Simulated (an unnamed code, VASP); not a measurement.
## One calculation of Pb, two programs

INCAR

```
SYSTEM = Pb
PREC     = Accurate       ! precision mode
ENCUT    = 520            ! plane-wave cutoff, eV
EDIFF    = 1E-7           ! SCF threshold, eV
ISMEAR   = -1             ! smearing method
SIGMA    = 0.1            ! smearing width, eV
LREAL    = .FALSE.        ! projectors in reciprocal space
LASPH    = .TRUE.         ! aspherical terms in the spheres
NELM     = 60             ! most SCF steps
ALGO     = Normal         ! electronic algorithm
ISIF     = 2              ! what is computed and relaxed
LWAVE    = .FALSE.        ! write WAVECAR
LCHARG   = .FALSE.        ! write CHGCAR
GGA      = RP             ! functional
NBANDS   = 21             ! bands
```

The input KPOINTS:

```
regular mesh
0
G
  13 13 10
  0 0 0
```

Contents of POSCAR:

```
Pb
1.0
   -4.0662586923      3.7659778812      1.7013381971
    3.7659778812     -4.0662586923      1.7013381971
    2.6727158949      2.6727158949     -2.2513030524
Pb
2
Direct
    0.9894905490      0.0105094510      0.0000000000
    0.7605094510      0.2394905490      0.5000000000
```

Input for the unnamed code:

```yaml
crystal:
  lattice:
    - [-4.0662586923, 3.7659778812, 1.7013381971]
    - [3.7659778812, -4.0662586923, 1.7013381971]
    - [2.6727158949, 2.6727158949, -2.2513030524]
  atoms:
    - { symbol: Pb, position: [0.989490549, 0.010509451, 0.0] }
    - { symbol: Pb, position: [0.760509451, 0.239490549, 0.5] }
hamiltonian:
  xc: rpbe
  pseudopotentials:
    kind: paw
    paw:
      Pb: "pseudopotentials/Pb.paw"
basis:
  ecutwfc: 420
  fft_grid_basis: typed
kpoints:
  mp_grid: { grid: [13, 13, 10], shift: [0, 0, 0] }
magnetization:
  spin_polarized: false
scf:
  occupations: { method: fermi_dirac, width: 0.1 }
  lower_state_search: "off"
output:
  stress: true
  write_density: true
  write_potential: true
  elf: true
  volumetric_format: npy
```

Alike in both runs: task single point; functional RPBE; k mesh 13 × 13 × 10; occupations fermi-dirac, width 0.1 eV; no spin polarisation.

|  | VASP | unnamed code |
| --- | --- | --- |
| version | VASP 6.6.1 | unnamed code |
| potentials or method | VASP PAW PBE potentials, release 64 (Pb_d) | plane waves (420 eV) with PAW, scalar-relativistic |
| plane-wave cutoff (eV) | 520 | 420 |
| valence electrons in the cell | 28 | 28 |

The unnamed code gave:

| Property | Result |
| --- | --- |
| pressure (GPa) | 1.5 |
| traceless stress, the component that is largest in VASP (GPa) | 0.25 |

Q: Estimate VASP's values.

A: Pressure (GPa): 1.4; traceless stress, the component that is largest in VASP (GPa): 0.25.

VASP's potentials were made for PBE, not for RPBE. With one functional, cell and mesh, what is left measures potentials, basis and numerics.

Neither program's run includes spin-orbit coupling.

How long it took:

- unnamed code: 20 s of wall time on 2 threads of an Intel Xeon Platinum 8488C (Sapphire Rapids), started by `dft run input.yaml --threads 2 --pin off --max-ram 5120MiB --backend cpu --events-out ev --progress --plain --runs-dir out`.

Each run was timed once on a host shared with other jobs, which can slow it. A run may also have computed things that aren't shown. The unnamed code was a development build. These times show the scale of the cost.
